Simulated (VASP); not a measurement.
Input of a VASP 6.6.1 run:

Contents of INCAR:

```
SYSTEM = Zn5O
ALGO = Normal
EDIFF = 1E-7
ENCUT = 520
GGA = PE
ISIF = 2
ISMEAR = 0
LASPH = .True.
LCHARG = .True.
LELF = .True.
LREAL = .False.
LVHAR = .True.
LWAVE = .False.
NBANDS = 42
NELM = 100
PREC = Accurate
SIGMA = 0.1
```

Contents of KPOINTS:

```
k-points
0
Gamma
  12 12 6
  0 0 0
```

File POSCAR:

```
Zn5O
1.0
    5.0639661267      0.0000000000      0.0000000000
   -2.5319830634      4.3855233097      0.0000000000
    0.0000000000      0.0000000000      6.0215319661
Zn O
5 1
Direct
    0.0000000000      0.0000000000      0.7030514314
    0.5000000000      0.0000000000      0.5000000000
    0.0000000000      0.5000000000      0.5000000000
    0.5000000000      0.5000000000      0.5000000000
    0.0000000000      0.0000000000      0.2969485686
    0.0000000000      0.0000000000      0.0000000000
```

Potentials or basis: VASP PAW PBE potentials, release 64 (Zn, O).

The run is started by

```console
$ cat potpaw_PBE.64/Zn/POTCAR potpaw_PBE.64/O/POTCAR > POTCAR
$ mpirun -np 1 vasp_std > vasp.out
```

Problem. Estimate the pressure.

Solution. 0.4 GPa.

Problem. What does it give for the largest force?

Solution. 0.121 eV/Å.

Problem. Predict the band gap on the k mesh.

Solution. Zero (bands 33 and 34 overlap by 2.40 eV).

Forces in eV/Å, atoms in the order of the input:
```
Zn   0.000  0.000 -0.121
Zn   0.000  0.000  0.000
Zn   0.000  0.000  0.000
Zn   0.000  0.000  0.000
Zn   0.000  0.000  0.121
O    0.000  0.000  0.000
```

Run time: the PBE single point behind this (6 atoms in its input) took 4.6 min on one MPI rank of Intel Xeon 6975P-C (Granite Rapids). The host was shared with other jobs.
